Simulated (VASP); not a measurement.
# In2Se3 in VASP: single point with PBEsol

Aim: the single point of In2Se3 with PBEsol.

Everything below comes from runs of VASP 6.6.1. Logs are shortened: lines on timing, memory, paths and dates and some standing lists are left out, and cuts for length are marked.

## Step 1: The cell of the first run

The cell holds a sheet with vacuum, 5 atoms: a = 4.028 Å, b = 4.028 Å, c = 22.741 Å, α = 90.00°, β = 90.00°, γ = 120.00°.

## Step 2: Single point, PBEsol

INCAR reads:

```
  PREC = Accurate
  ENCUT = 400
  EDIFF = 1E-6
  ISMEAR = 0
  SIGMA = 0.03
  LREAL = False
  LASPH = True
  NELM = 120
  ALGO = Normal
  ISIF = 2
  LWAVE = False
  LCHARG = True
  LDIPOL = True
  IDIPOL = 3
  DIPOL = 0.5 0.5 0.503
  GGA = PS
  LELF = True
  LVHAR = True
  LVACPOTAV = True
  NBANDS = 30
  GGA_COMPAT = False
  NELMDL = -8
```

KPOINTS reads:

```
Automatic mesh
0
Gamma
  12 12 1
```

POSCAR reads:

```
In2Se3
1.0
    4.0281443280      0.0000000000      0.0000000000
   -2.0140721640      3.4884753182      0.0000000000
    0.0000000000      0.0000000000     22.7410445717
Se In
3 2
Direct
    0.3333333333      0.6666666667      0.3517868308
    0.6666666667      0.3333333333      0.5165632806
    0.3333333333      0.6666666667      0.6482131692
    0.6666666667      0.3333333333      0.4063221770
    0.0000000000      0.0000000000      0.5905424074
```

Potentials or basis: VASP PAW PBE potentials, release 64 (Se, In_d).

Started as:

```console
$ cat potpaw_PBE.64/Se/POTCAR potpaw_PBE.64/In_d/POTCAR > POTCAR
$ mpirun -np 1 vasp_std > vasp.out
```

OUTCAR:

```text
PREC = Accurate
   ENCUT = 400
   EDIFF = 1E-6
   ISMEAR = 0
   LREAL = False
   LASPH = True
   NELM = 120
   ISIF = 2
   GGA = PS
   NELMDL = -8

 ion  position               nearest neighbor table
   1  0.333  0.667  0.352-   4 2.64   4 2.64   4 2.64
   2  0.667  0.333  0.517-   4 2.51   5 2.87   5 2.87   5 2.87
   3  0.333  0.667  0.648-   5 2.67   5 2.67   5 2.67
   4  0.667  0.333  0.406-   2 2.51   1 2.64   1 2.64   1 2.64
   5  0.000  0.000  0.591-   3 2.67   3 2.67   3 2.67   2 2.87   2 2.87   2 2.87

  LATTYP: Found a hexagonal cell.
 ALAT       =     4.0281443280
 C/A-ratio  =     5.6455386699

  Lattice vectors:

 A1 = (   4.0281443280,   0.0000000000,   0.0000000000)
 A2 = (  -2.0140721640,   3.4884753182,   0.0000000000)
 A3 = (   0.0000000000,   0.0000000000,  22.7410445717)

Analysis of symmetry for initial positions (statically):
=====================================================================
 Subroutine PRICEL returns:
 Original cell was already a primitive cell.

 Routine SETGRP: Setting up the symmetry group for a
 hexagonal supercell.

 Subroutine GETGRP returns: Found  6 space group operations
 (whereof  6 operations were pure point group operations)
 out of a pool of 24 trial point group operations.

The static configuration has the point symmetry C_3v.

Analysis of symmetry for dynamics (positions and initial velocities):
=====================================================================
 Subroutine PRICEL returns:
 Original cell was already a primitive cell.

 Routine SETGRP: Setting up the symmetry group for a
 hexagonal supercell.

 Subroutine GETGRP returns: Found  6 space group operations
 (whereof  6 operations were pure point group operations)
 out of a pool of 24 trial point group operations.

The dynamic configuration has the point symmetry C_3v.

 Subroutine INISYM returns: Found  6 space group operations
 (whereof  6 operations are pure point group operations),
 and found     1 'primitive' translations

----------------------------------------------------------------------------------------

                                     Primitive cell

  volume of cell :     319.5590

  direct lattice vectors                    reciprocal lattice vectors
     4.028144328  0.000000000  0.000000000     0.248253270  0.143329092  0.000000000
    -2.014072164  3.488475318  0.000000000     0.000000000  0.286658184  0.000000000
     0.000000000  0.000000000 22.741044572     0.000000000  0.000000000  0.043973354

  length of vectors
     4.028144328  4.028144328 22.741044572     0.286658184  0.286658184  0.043973354

  position of ions in fractional coordinates (direct lattice)
     0.333333333  0.666666667  0.351786831
     0.666666667  0.333333333  0.516563281
     0.333333333  0.666666667  0.648213169
     0.666666667  0.333333333  0.406322177
     0.000000000  0.000000000  0.590542407

  ion indices of the primitive-cell ions
   primitive index   ion index
                 1           1
                 2           2
                 3           3
                 4           4
                 5           5

----------------------------------------------------------------------------------------

 KPOINTS: Automatic mesh

Automatic generation of k-mesh.
 Grid dimensions read from file:
 generate k-points for:   12   12    1

 Generating k-lattice:

  Cartesian coordinates                     Fractional coordinates (reciprocal lattice)
     0.020687772  0.011944091  0.000000000     0.083333333  0.000000000  0.000000000
     0.000000000  0.023888182  0.000000000     0.000000000  0.083333333  0.000000000
     0.000000000  0.000000000  0.043973354     0.000000000  0.000000000  1.000000000

  Length of vectors
     0.023888182  0.023888182  0.043973354

  Shift w.r.t. Gamma in fractional coordinates (k-lattice)
     0.000000000  0.000000000  0.000000000

 Subroutine IBZKPT returns following result:
 ===========================================

 Found     19 irreducible k-points:

 Following reciprocal coordinates:
            Coordinates               Weight
  0.000000  0.000000  0.000000      1.000000
  0.083333 -0.000000  0.000000      6.000000
  0.166667 -0.000000  0.000000      6.000000
  0.250000 -0.000000  0.000000      6.000000
  0.333333 -0.000000  0.000000      6.000000
  0.416667 -0.000000  0.000000      6.000000
[... 11 lines left out ...]
  0.333333  0.250000  0.000000     12.000000
  0.333333  0.333333  0.000000      2.000000
   k-points           NKPTS =     19   k-points in BZ     NKDIM =     19   number of bands    NBANDS=     30
   number of dos      NEDOS =    301   number of ions     NIONS =      5
   total plane-waves  NPLWV = 117600
   dimension x,y,z NGX =    28 NGY =   28 NGZ =  150
   dimension x,y,z NGXF=    56 NGYF=   56 NGZF=  300
   ions per type =               3   2
   NGX,Y,Z   is equivalent  to a cutoff of  11.56, 11.56, 10.97 a.u.
   NGXF,Y,Z  is equivalent  to a cutoff of  23.11, 23.11, 21.93 a.u.
 SYSTEM =  unknown system
   PREC   = accura    normal or accurate (medium, high low for compatibility)
   ISTART =      0    job   : 0-new  1-cont  2-samecut
   ICHARG =      2    charge: 1-file 2-atom 10-const
   ISPIN  =      1    spin polarized calculation?
   LNONCOLLINEAR =      F non collinear calculations
   LSORBIT =      F    spin-orbit coupling
   LASPH  =      T    aspherical Exc in radial PAW
   ENCUT  =  400.0 eV  29.40 Ry    5.42 a.u.   6.57  6.57 37.08*2*pi/ulx,y,z
   NELM   =    120;   NELMIN=  2; NELMDL= -8     # of ELM steps
   EDIFF  = 0.1E-05   stopping-criterion for ELM
   LREAL  =      F    real-space projection
   EDIFFG = 0.1E-04   stopping-criterion for IOM
   NSW    =      0    number of steps for IOM
   IBRION =     -1    ionic relax: 0-MD 1-quasi-New 2-CG
   NFREE  =      0    steps in history (QN), initial steepest desc. (CG)
   ISIF   =      2    stress and relaxation
   ISYM   =      2    0-nonsym 1-usesym 2-fastsym
   POTIM  = 0.5000    time-step for ionic-motion
   TEBEG  =    0.0;   TEEND  =   0.0 temperature during run
   PSTRESS=    0.0 pullay stress
   NELECT =      44.0000    total number of electrons
   NUPDOWN=      -1.0000    fix difference up-down
   EMIN   =  10.00;   EMAX   =-10.00  energy-range for DOS
   EFERMI =   0.00;   METHOD = LEGACY
   ISMEAR =     0;   SIGMA  =   0.03  broadening in eV -4-tet -1-fermi 0-gaus
   EFERMI_NEDOS =   21; number of points for ismear=-14 and -15
   IALGO  =     38    algorithm
   IMIX   =      4    mixing-type and parameters
     AMIX     =   0.40;   BMIX     =  1.00
     AMIX_MAG =   1.60;   BMIX_MAG =  1.00
  volume/ion in A,a.u.               =      63.91       431.30
  Fermi-wavevector in a.u.,A,eV,Ry     =   0.845361  1.597500  9.723194  0.714635
  Thomas-Fermi vector in A             =   1.960536
   LORBIT       =      0    0 simple, 1 ext, 2 COOP (PROOUT), +10 PAW based schemes
   GGA     = PS    functional components
   LHFCALC =     F    Hartree Fock is set to
   AEXX    =    0.0000 exact exchange contribution
   IVDW    =     0    specifies the selected vdW correction
   LEPSILON=     F    determine dielectric tensor
   LRPA    =     F    only Hartree local field effects (RPA)
 non-spin polarized calculation
 Gauss-broadening in eV      SIGMA  =   0.03
  energy-cutoff  :      400.00
  volume of cell :      319.56
 maximum number of plane-waves:      5873
 NGX is ok and might be reduce to    28
   NGX = 13   NGY = 13   NGZ = 75

 number of electron      44.0000022 magnetization

 dipolmoment           0.000000      0.000000      0.091918 electrons x Angstroem

 Free energy of the ion-electron system (eV)
  ---------------------------------------------------
  ext. energy  EPLUGINS =         0.00000000
  ---------------------------------------------------
  free energy    TOTEN  =       -19.88536456 eV

  energy without entropy =      -19.88536456  energy(sigma->0) =      -19.88536456

 E-fermi :  -1.5606     XC(G=0):  -4.3982

 val. band max:       -1.7348067001   @ k =   0.1667  -0.0000   0.0000
 cond. band min:      -0.9300035464   @ k =   0.0000   0.0000   0.0000
 fundamental gap:      0.8048031537
 Fermi energy:        -1.5606324900

 k-point     1 :       0.0000    0.0000    0.0000
  band No.  band energies     occupation
      1     -16.4787      2.00000
      2     -16.3096      2.00000
      3     -16.3096      2.00000
      4     -16.1905      2.00000
      5     -16.1905      2.00000
      6     -15.4747      2.00000
[... 22 lines left out ...]
     29       3.3836      0.00000
     30       3.9653      0.00000

 k-point     2 :       0.0833   -0.0000    0.0000
  band No.  band energies     occupation
      1     -16.4810      2.00000
      2     -16.3331      2.00000
      3     -16.3053      2.00000
      4     -16.1960      2.00000
      5     -16.1902      2.00000
      6     -15.5096      2.00000
[... 22 lines left out ...]
     29       3.3397      0.00000
     30       3.9043      0.00000

 k-point     3 :       0.1667   -0.0000    0.0000
  band No.  band energies     occupation
      1     -16.4977      2.00000
      2     -16.3785      2.00000
      3     -16.2943      2.00000
      4     -16.2052      2.00000
      5     -16.1888      2.00000
      6     -15.5815      2.00000
[... 22 lines left out ...]
     29       3.5389      0.00000
     30       4.1440      0.00000

 k-point     4 :       0.2500   -0.0000    0.0000
  band No.  band energies     occupation
      1     -16.5442      2.00000
      2     -16.4004      2.00000
      3     -16.2810      2.00000
      4     -16.2137      2.00000
      5     -16.1850      2.00000
      6     -15.6656      2.00000
[... 451 lines left out ...]
     29       5.0227      0.00000
     30       5.1442      0.00000

 k-point    18 :       0.3333    0.2500    0.0000
  band No.  band energies     occupation
      1     -16.6526      2.00000
      2     -16.3963      2.00000
      3     -16.2751      2.00000
      4     -16.2092      2.00000
      5     -16.1869      2.00000
      6     -15.7444      2.00000
[... 22 lines left out ...]
     29       5.1113      0.00000
     30       5.4749      0.00000

 k-point    19 :       0.3333    0.3333    0.0000
  band No.  band energies     occupation
      1     -16.6563      2.00000
      2     -16.3954      2.00000
      3     -16.2769      2.00000
      4     -16.2002      2.00000
      5     -16.1957      2.00000
      6     -15.7310      2.00000
[... 22 lines left out ...]
     29       5.6235      0.00000
     30       5.6594      0.00000

------------------------ aborting loop because EDIFF is reached ----------------------------------------

  FORCE on cell =-STRESS in cart. coord.  units (eV):
  Direction    XX          YY          ZZ          XY          YZ          ZX
  --------------------------------------------------------------------------------------
  -------------------------------------------------------------------------------------
  Total       -0.1330523     -0.1330523     -0.0074530      0.0000000     -0.0000000      0.0000000
  in kB       -0.6670860     -0.6670860     -0.0373674      0.0000000     -0.0000000      0.0000000
  external PRESSURE =      -0.4571798 kB  Pullay stress =       0.0000000 kB

 VOLUME and BASIS-vectors are now :
 -----------------------------------------------------------------------------
  energy-cutoff  :      400.00
  volume of cell :      319.56
      direct lattice vectors                 reciprocal lattice vectors
     4.028144328  0.000000000  0.000000000     0.248253270  0.143329092  0.000000000
    -2.014072164  3.488475318  0.000000000     0.000000000  0.286658184  0.000000000
     0.000000000  0.000000000 22.741044572     0.000000000  0.000000000  0.043973354

 POSITION                                       TOTAL-FORCE (eV/Angst)
 -----------------------------------------------------------------------------------
     -0.00000      2.32565      8.00000        -0.000000     -0.000000     -0.053724
      2.01407      1.16283     11.74719         0.000000     -0.000000      0.176233
     -0.00000      2.32565     14.74104         0.000000      0.000000      0.001020
      2.01407      1.16283      9.24019        -0.000000      0.000000     -0.010508
      0.00000      0.00000     13.42955        -0.000000      0.000000     -0.113021
 -----------------------------------------------------------------------------------
    total drift:                               -0.000000     -0.000000     -0.001399

  FREE ENERGIE OF THE ION-ELECTRON SYSTEM (eV)
  ---------------------------------------------------
  free  energy   TOTEN  =       -19.8853645565 eV

  energy  without entropy=      -19.8853645565  energy(sigma->0) =      -19.88536456

 vacuum level on the upper side and lower side of the slab         4.573         3.389
```

Run time: 3.9 min. Hardware: 1 thread of Intel Xeon Platinum 8259CL at 2.50GHz (Skylake/Cascade Lake), shared host; peak memory 0.4 GiB.

Results:

* Free energy: -19.8854 eV
* Largest force: 0.176 eV/Å
* Band gap on the k mesh: 0.80 eV (least direct gap 0.90 eV)

Forces in eV/Å, atoms in the order of the input:
```
Se   0.000  0.000 -0.054
Se   0.000  0.000  0.176
Se   0.000  0.000  0.001
In   0.000  0.000 -0.011
In   0.000  0.000 -0.113
```

Caveat: the PAW data sets were made with another functional, which shifts forces and pressure a little; spin-orbit coupling is left out, which moves the levels of the heavy elements.
